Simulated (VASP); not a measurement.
# CaO (P6_3/mmc) in VASP: settings compared

Aim: see how the results for CaO move with the level of theory and the settings. Levels: HSE06, PBE0, r2SCAN0. Tasks: single point.

Program: VASP 6.6.1. These are calculated values, not measurements. Logs are shortened: lines on timing, memory, paths and dates and some standing lists are left out, and cuts for length are marked.

**1. The cell of the first run**

The structure is hexagonal, space group P6_3/mmc (No. 194). The conventional cell has a = 3.981 Å, b = 3.981 Å, c = 4.770 Å, α = 90.00°, β = 90.00°, γ = 120.00°. Ca (site symmetry -6m2) has 5 O at 2.30 to 2.39 Å within 3.0 Å. Within 3.0 Å of O (site symmetry -6m2) lie 5 Ca at 2.30 to 2.39 Å.

**2. Single point, HSE06**

File POSCAR:

```
CaO
1.0
    3.9810268624      0.0000000000      0.0000000000
   -1.9905134312      3.4476703960      0.0000000000
    0.0000000000      0.0000000000      4.7701156015
Ca O
2 2
Direct
    0.3333333333      0.6666666667      0.2500000000
    0.6666666667      0.3333333333      0.7500000000
    0.6666666667      0.3333333333      0.2500000000
    0.3333333333      0.6666666667      0.7500000000
```

File INCAR.step1:

```
SYSTEM = CaO
PREC     = Accurate       ! precision mode
ENCUT    = 520            ! plane-wave cutoff, eV
EDIFF    = 1E-5           ! SCF threshold, eV
ISMEAR   = 0              ! smearing method
SIGMA    = 0.01           ! smearing width, eV
LREAL    = .FALSE.        ! projectors in reciprocal space
LASPH    = .TRUE.         ! aspherical terms in the spheres
NELM     = 100            ! most SCF steps
ALGO     = Normal         ! electronic algorithm
ISIF     = 2              ! what is computed and relaxed
LWAVE    = .TRUE.         ! write WAVECAR
LCHARG   = .FALSE.        ! write CHGCAR
NBANDS   = 24             ! bands
GGA      = PE             ! functional
KPAR     = 4
```

File INCAR.step2:

```
SYSTEM = CaO
PREC     = Accurate       ! precision mode
ENCUT    = 520            ! plane-wave cutoff, eV
EDIFF    = 1E-7           ! SCF threshold, eV
ISMEAR   = 0              ! smearing method
SIGMA    = 0.01           ! smearing width, eV
LREAL    = .FALSE.        ! projectors in reciprocal space
LASPH    = .TRUE.         ! aspherical terms in the spheres
NELM     = 100            ! most SCF steps
ALGO     = Normal         ! electronic algorithm
ISIF     = 2              ! what is computed and relaxed
LWAVE    = .FALSE.        ! write WAVECAR
LCHARG   = .FALSE.        ! write CHGCAR
GGA      = PE             ! functional
LHFCALC  = .TRUE.         ! exact exchange
HFSCREEN = 0.2079         ! screening, 1/A
PRECFOCK = Normal       
NBANDS   = 24             ! bands
ISTART   = 1            
KPAR     = 4
```

File KPOINTS:

```
regular mesh
0
G
  6 6 4
  0 0 0
```

Potentials or basis: VASP PAW PBE potentials, release 64 (Ca_sv, O).

Started as:

```console
$ cat potpaw_PBE.64/Ca_sv/POTCAR potpaw_PBE.64/O/POTCAR > POTCAR
$ cp INCAR.step1 INCAR
$ mpirun -np 4 vasp_std > vasp.out
$ cp INCAR.step2 INCAR
$ mpirun -np 4 vasp_std > vasp.out
```

OUTCAR:

```text
SYSTEM = CaO
   PREC = Accurate
   ENCUT = 520
   EDIFF = 1E-7
   ISMEAR = 0
   LREAL = .FALSE.
   LASPH = .TRUE.
   NELM = 100
   ISIF = 2
   GGA = PE
   LHFCALC = .TRUE.
   HFSCREEN = 0.2079
   PRECFOCK = Normal
   ISTART = 1

 ion  position               nearest neighbor table
   1  0.333  0.667  0.250-   3 2.30   3 2.30   3 2.30   4 2.39   4 2.39
   2  0.667  0.333  0.750-   4 2.30   4 2.30   4 2.30   3 2.39   3 2.39
   3  0.667  0.333  0.250-   1 2.30   1 2.30   1 2.30   2 2.39   2 2.39
   4  0.333  0.667  0.750-   2 2.30   2 2.30   2 2.30   1 2.39   1 2.39

  LATTYP: Found a hexagonal cell.
 ALAT       =     3.9810268624
 C/A-ratio  =     1.1982123624

  Lattice vectors:

 A1 = (   3.9810268624,   0.0000000000,   0.0000000000)
 A2 = (  -1.9905134312,   3.4476703960,   0.0000000000)
 A3 = (   0.0000000000,   0.0000000000,   4.7701156015)

Analysis of symmetry for initial positions (statically):
=====================================================================
 Subroutine PRICEL returns:
 Original cell was already a primitive cell.

 Routine SETGRP: Setting up the symmetry group for a
 hexagonal supercell.

 Subroutine GETGRP returns: Found 24 space group operations
 (whereof 12 operations were pure point group operations)
 out of a pool of 24 trial point group operations.

The static configuration has the point symmetry D_3d.
 The point group associated with its full space group is D_6h.

Analysis of symmetry for dynamics (positions and initial velocities):
=====================================================================
 Subroutine PRICEL returns:
 Original cell was already a primitive cell.

 Routine SETGRP: Setting up the symmetry group for a
 hexagonal supercell.

 Subroutine GETGRP returns: Found 24 space group operations
 (whereof 12 operations were pure point group operations)
 out of a pool of 24 trial point group operations.

The dynamic configuration has the point symmetry D_3d.
 The point group associated with its full space group is D_6h.

 Subroutine INISYM returns: Found 24 space group operations
 (whereof 12 operations are pure point group operations),
 and found     1 'primitive' translations

----------------------------------------------------------------------------------------

                                     Primitive cell

  volume of cell :      65.4711

  direct lattice vectors                    reciprocal lattice vectors
     3.981026862  0.000000000  0.000000000     0.251191473  0.145025464  0.000000000
    -1.990513431  3.447670396  0.000000000     0.000000000  0.290050929  0.000000000
     0.000000000  0.000000000  4.770115601     0.000000000  0.000000000  0.209638525

  length of vectors
     3.981026862  3.981026862  4.770115601     0.290050929  0.290050929  0.209638525

  position of ions in fractional coordinates (direct lattice)
     0.333333333  0.666666667  0.250000000
     0.666666667  0.333333333  0.750000000
     0.666666667  0.333333333  0.250000000
     0.333333333  0.666666667  0.750000000

  ion indices of the primitive-cell ions
   primitive index   ion index
                 1           1
                 2           2
                 3           3
                 4           4

----------------------------------------------------------------------------------------

 KPOINTS: regular mesh

Automatic generation of k-mesh.
 Grid dimensions read from file:
 generate k-points for:    6    6    4

 Generating k-lattice:

  Cartesian coordinates                     Fractional coordinates (reciprocal lattice)
     0.041865245  0.024170911  0.000000000     0.166666667 -0.000000000  0.000000000
     0.000000000  0.048341821  0.000000000     0.000000000  0.166666667  0.000000000
     0.000000000  0.000000000  0.052409631     0.000000000  0.000000000  0.250000000

  Length of vectors
     0.048341821  0.048341821  0.052409631

  Shift w.r.t. Gamma in fractional coordinates (k-lattice)
     0.000000000  0.000000000  0.000000000

 Subroutine IBZKPT returns following result:
 ===========================================

 Found     21 irreducible k-points:

 Following reciprocal coordinates:
            Coordinates               Weight
  0.000000  0.000000  0.000000      1.000000
  0.166667  0.000000  0.000000      6.000000
  0.333333  0.000000  0.000000      6.000000
  0.500000  0.000000  0.000000      3.000000
  0.166667  0.166667  0.000000      6.000000
  0.333333  0.166667  0.000000     12.000000
[... 13 lines left out ...]
  0.333333  0.166667  0.500000     12.000000
  0.333333  0.333333  0.500000      2.000000
   k-points           NKPTS =     21   k-points in BZ     NKDIM =    144   number of bands    NBANDS=     24
   number of dos      NEDOS =    301   number of ions     NIONS =      4
   total plane-waves  NPLWV =  32400
   dimension x,y,z NGX =    30 NGY =   30 NGZ =   36
   dimension x,y,z NGXF=    60 NGYF=   60 NGZF=   72
   ions per type =               2   2
   NGX,Y,Z   is equivalent  to a cutoff of  12.53, 12.53, 12.55 a.u.
   NGXF,Y,Z  is equivalent  to a cutoff of  25.06, 25.06, 25.09 a.u.
 SYSTEM =  CaO
   PREC   = accura    normal or accurate (medium, high low for compatibility)
   ISTART =      1    job   : 0-new  1-cont  2-samecut
   ICHARG =      0    charge: 1-file 2-atom 10-const
   ISPIN  =      1    spin polarized calculation?
   LNONCOLLINEAR =      F non collinear calculations
   LSORBIT =      F    spin-orbit coupling
   LASPH  =      T    aspherical Exc in radial PAW
   ENCUT  =  520.0 eV  38.22 Ry    6.18 a.u.   7.40  7.40  8.87*2*pi/ulx,y,z
   NELM   =    100;   NELMIN=  2; NELMDL=  0     # of ELM steps
   EDIFF  = 0.1E-06   stopping-criterion for ELM
   LREAL  =      F    real-space projection
   EDIFFG = 0.1E-05   stopping-criterion for IOM
   NSW    =      0    number of steps for IOM
   IBRION =     -1    ionic relax: 0-MD 1-quasi-New 2-CG
   NFREE  =      0    steps in history (QN), initial steepest desc. (CG)
   ISIF   =      2    stress and relaxation
   ISYM   =      3    0-nonsym 1-usesym 2-fastsym
   POTIM  = 0.5000    time-step for ionic-motion
   TEBEG  =    0.0;   TEEND  =   0.0 temperature during run
   PSTRESS=    0.0 pullay stress
   NELECT =      32.0000    total number of electrons
   NUPDOWN=      -1.0000    fix difference up-down
   EMIN   =  10.00;   EMAX   =-10.00  energy-range for DOS
   EFERMI =   0.00;   METHOD = LEGACY
   ISMEAR =     0;   SIGMA  =   0.01  broadening in eV -4-tet -1-fermi 0-gaus
   EFERMI_NEDOS =   21; number of points for ismear=-14 and -15
   IALGO  =     38    algorithm
   IMIX   =      1    mixing-type and parameters
     AMIX     =   0.40;   BMIX     =  1.00
     AMIX_MAG =   1.60;   BMIX_MAG =  1.00
  volume/ion in A,a.u.               =      16.37       110.46
  Fermi-wavevector in a.u.,A,eV,Ry     =   1.289560  2.436915 22.626014  1.662965
  Thomas-Fermi vector in A             =   2.421445
   LORBIT       =      0    0 simple, 1 ext, 2 COOP (PROOUT), +10 PAW based schemes
   GGA     = PE    functional components
   LHFCALC =     T    Hartree Fock is set to
   PRECFOCK=normal    Normal, Fast or Accurate (Low or Medium for compatibility)
   ENCUT4O =  -1.0   cutoff for four orbital integrals eV
   NKREDX  =     1    reduce k-point grid by
   NKREDY  =     1    reduce k-point grid by
   NKREDZ  =     1    reduce k-point grid by
   AEXX    =    0.2500 exact exchange contribution
   HFSCREEN=    0.2079 screening length (either q_TF or 0.3 A-1)
   HFSCREENC=   0.2079 screening length for correlation (either q_TF or 0.3 A-1)
   ENCUTFOCK=  -1.0 apply spherical cutoff to Coloumb kernel
   IVDW    =     0    specifies the selected vdW correction
   LEPSILON=     F    determine dielectric tensor
   LRPA    =     F    only Hartree local field effects (RPA)
 non-spin polarized calculation
 Gauss-broadening in eV      SIGMA  =   0.01
  energy-cutoff  :      520.00
  volume of cell :       65.47
 maximum number of plane-waves:      1811
 NGX is ok and might be reduce to    30

 number of electron      31.9999988 magnetization

 Free energy of the ion-electron system (eV)
  ---------------------------------------------------
  ext. energy  EPLUGINS =         0.00000000
  ---------------------------------------------------
  free energy    TOTEN  =       -29.43451090 eV

  energy without entropy =      -29.43451090  energy(sigma->0) =      -29.43451090

 E-fermi :   0.5227     XC(G=0):  -7.7809

 val. band max:        0.3489274394   @ k =   0.0000   0.0000   0.0000
 cond. band min:       4.9047470468   @ k =   0.0000   0.0000   0.0000
 fundamental gap:      4.5558196074
 Fermi energy:         0.5227244381

 k-point     1 :       0.0000    0.0000    0.0000
  band No.  band energies     occupation
      1     -39.8179      2.00000
      2     -39.6774      2.00000
      3     -19.7269      2.00000
      4     -19.4569      2.00000
      5     -19.4569      2.00000
      6     -19.2424      2.00000
[... 16 lines left out ...]
     23      10.9990      0.00000
     24      11.0341      0.00000

 k-point     2 :       0.1667    0.0000    0.0000
  band No.  band energies     occupation
      1     -39.8060      2.00000
      2     -39.6821      2.00000
      3     -19.6865      2.00000
      4     -19.6081      2.00000
      5     -19.4824      2.00000
      6     -19.4266      2.00000
[... 16 lines left out ...]
     23      10.4667      0.00000
     24      10.8336      0.00000

 k-point     3 :       0.3333    0.0000    0.0000
  band No.  band energies     occupation
      1     -39.7774      2.00000
      2     -39.6963      2.00000
      3     -19.8747      2.00000
      4     -19.7264      2.00000
      5     -19.5846      2.00000
      6     -19.5295      2.00000
[... 16 lines left out ...]
     23      10.6699      0.00000
     24      10.9089      0.00000

 k-point     4 :       0.5000    0.0000    0.0000
  band No.  band energies     occupation
      1     -39.7565      2.00000
      2     -39.7099      2.00000
      3     -19.9953      2.00000
      4     -19.8531      2.00000
      5     -19.5515      2.00000
      6     -19.5045      2.00000
[... 16 lines left out ...]
     23      11.0407      0.00000
     24      11.0878      0.00000

 k-point     5 :       0.1667    0.1667    0.0000
  band No.  band energies     occupation
      1     -39.7855      2.00000
      2     -39.6918      2.00000
      3     -19.7883      2.00000
      4     -19.6747      2.00000
      5     -19.6142      2.00000
      6     -19.5194      2.00000
[... 370 lines left out ...]
 k-point    19 :       0.1667    0.1667    0.5000
  band No.  band energies     occupation
      1     -39.7376      2.00000
      2     -39.7376      2.00000
      3     -20.1201      2.00000
      4     -20.1201      2.00000
      5     -19.3912      2.00000
      6     -19.3912      2.00000
[... 16 lines left out ...]
     23      10.6291      0.00000
     24      10.6291      0.00000

 k-point    20 :       0.3333    0.1667    0.5000
  band No.  band energies     occupation
      1     -39.7320      2.00000
      2     -39.7320      2.00000
      3     -20.2891      2.00000
      4     -20.2891      2.00000
      5     -19.4272      2.00000
      6     -19.4272      2.00000
[... 16 lines left out ...]
     23      11.1369      0.00000
     24      11.1369      0.00000

 k-point    21 :       0.3333    0.3333    0.5000
  band No.  band energies     occupation
      1     -39.7301      2.00000
      2     -39.7301      2.00000
      3     -20.3296      2.00000
      4     -20.3296      2.00000
      5     -19.4610      2.00000
      6     -19.4610      2.00000
[... 16 lines left out ...]
     23      11.1613      0.00000
     24      11.1613      0.00000

------------------------ aborting loop because EDIFF is reached ----------------------------------------

  FORCE on cell =-STRESS in cart. coord.  units (eV):
  Direction    XX          YY          ZZ          XY          YZ          ZX
  --------------------------------------------------------------------------------------
  -------------------------------------------------------------------------------------
  Total        0.3272966      0.3272966      0.3145289      0.0000000      0.0000000      0.0000000
  in kB        8.0094431      8.0094431      7.6969976      0.0000000      0.0000000      0.0000000
  external PRESSURE =       7.9052946 kB  Pullay stress =       0.0000000 kB

 VOLUME and BASIS-vectors are now :
 -----------------------------------------------------------------------------
  energy-cutoff  :      520.00
  volume of cell :       65.47
      direct lattice vectors                 reciprocal lattice vectors
     3.981026862  0.000000000  0.000000000     0.251191473  0.145025464  0.000000000
    -1.990513431  3.447670396  0.000000000     0.000000000  0.290050929  0.000000000
     0.000000000  0.000000000  4.770115601     0.000000000  0.000000000  0.209638525

 POSITION                                       TOTAL-FORCE (eV/Angst)
 -----------------------------------------------------------------------------------
     -0.00000      2.29845      1.19253        -0.000000     -0.000000     -0.000000
      1.99051      1.14922      3.57759         0.000000      0.000000     -0.000000
      1.99051      1.14922      1.19253        -0.000000     -0.000000      0.000000
     -0.00000      2.29845      3.57759         0.000000      0.000000     -0.000000
 -----------------------------------------------------------------------------------
    total drift:                               -0.000001      0.000000      0.000000

  FREE ENERGIE OF THE ION-ELECTRON SYSTEM (eV)
  ---------------------------------------------------
  free  energy   TOTEN  =       -29.4345109029 eV

  energy  without entropy=      -29.4345109029  energy(sigma->0) =      -29.43451090
```

Wall time 57 min (4 MPI ranks of Intel Xeon Platinum 8488C (Sapphire Rapids), shared host); peak memory 0.31 GiB.

What came out:

* Free energy: -29.4345 eV
* Pressure: 0.8 GPa
* Band gap on the k mesh: 4.56 eV

Caveat: the PAW data sets were made with another functional, which shifts forces and pressure a little.

[end of part 1 of 2]
